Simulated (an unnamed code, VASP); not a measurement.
## KCl: VASP beside the unnamed code

```xyz
2
Lattice="-0.0152 3.0317 3.0317 3.0317 -0.0152 3.0317 3.0317 3.0317 -0.0152" Properties=species:S:1:pos:R:3 pbc="T T T"
K     0.0000    0.0000    0.0000
Cl    3.0241    3.0241    3.0241
```

Change from the starting cell: equal xy, yz and zx engineering shears of -0.5 %.

Alike in both runs: functional LDA; k mesh 6 × 6 × 6; no spin polarisation.

The unnamed code relaxed the structure, and its values are those at the end. VASP's run is a single point on that final structure, the one shown.

|  | VASP | unnamed code |
| --- | --- | --- |
| version | VASP 6.6.1 | unnamed code |
| potentials or method | VASP PAW LDA potentials, release 64 (K_sv, Cl), cutoff 520 eV | all-electron LAPW, scalar-relativistic |
| occupations | gaussian, width 0.01 eV | fixed |

```tsv
	VASP	unnamed code	unnamed code less VASP
gap on the k mesh at the Fermi level (eV)	5.10	5.10	-0.003
pressure (GPa)	0.1	0.0	-0.09
```

LDA's correlation is that of Perdew and Zunger in VASP and of Perdew and Wang (1992) in the unnamed code. The unnamed code ran all-electron here, and VASP with PAW potentials.

Time and hardware:

|  | VASP | unnamed code |
| --- | --- | --- |
| wall time | not given | 4.8 s |
| run on | 1 core | 1 thread |
| processor | Intel Xeon Platinum 8488C (Sapphire Rapids) | Intel Xeon Platinum 8488C (Sapphire Rapids) |
| launch command | `mpirun -np 1 vasp_std > vasp.out` | `dft run input.yaml --threads 1 --pin off --max-ram 3072MiB --backend cpu --events-out ev --progress --plain --runs-dir out` |

Each time is that of a single run on a shared host, so it is rough. The unnamed code's time covers its whole relaxation. The unnamed code was a development build.
